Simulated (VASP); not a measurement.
Write the native input for VASP 6.6.1 that does the following.

* Task: single point
* Functional: PBE
* Potentials or basis: VASP PAW PBE potentials, release 64 (Y_sv)
* Cutoff: 520 eV
* k mesh: 11 × 11 × 11
* Occupations: fermi-dirac, width 0.1 eV
* Spin: no spin polarisation
* Dipole correction: no
* Further INCAR settings: ALGO = Normal; EDIFF = 1e-07; NBANDS = 18

The structure of Y lies in POSCAR:

```
Y
1.0
    0.0000000000      3.2371752837      3.2371752837
    3.2371752837      0.0000000000      3.2371752837
    3.2371752837      3.2371752837      0.0000000000
Y
2
Direct
   -0.1250000000     -0.1250000000     -0.1250000000
    0.1250000000      0.1250000000      0.1250000000
```

This isn't the form of Y at room conditions, which is hcp.

These files were run (other wordings do the same):

INCAR

```
SYSTEM = Y
PREC = Accurate ; ENCUT = 520
EDIFF = 1E-7 ; ISMEAR = -1
SIGMA = 0.1 ; LREAL = .False.
LASPH = .True. ; NELM = 100
ALGO = Normal ; ISIF = 2
LWAVE = .False. ; LCHARG = .False.
GGA = PE ; NBANDS = 18
```

KPOINTS

```
Automatic mesh
0
Gamma
  11 11 11
  0 0 0
```

Potentials or basis: VASP PAW PBE potentials, release 64 (Y_sv).

Command:

```bash
$ cat potpaw_PBE.64/Y_sv/POTCAR > POTCAR
$ mpirun -np 1 vasp_std > vasp.out
```

It gave:

```
Pressure               : 3.8 GPa
Band gap on the k mesh : zero (bands 11 and 12 overlap by 0.90 eV)
```

Caveat: the cell stands under pressure.

Run time: 3.3 min on 1 thread of Oxide Virtual Turin-like Processor (shared host), peak memory 0.21 GiB.
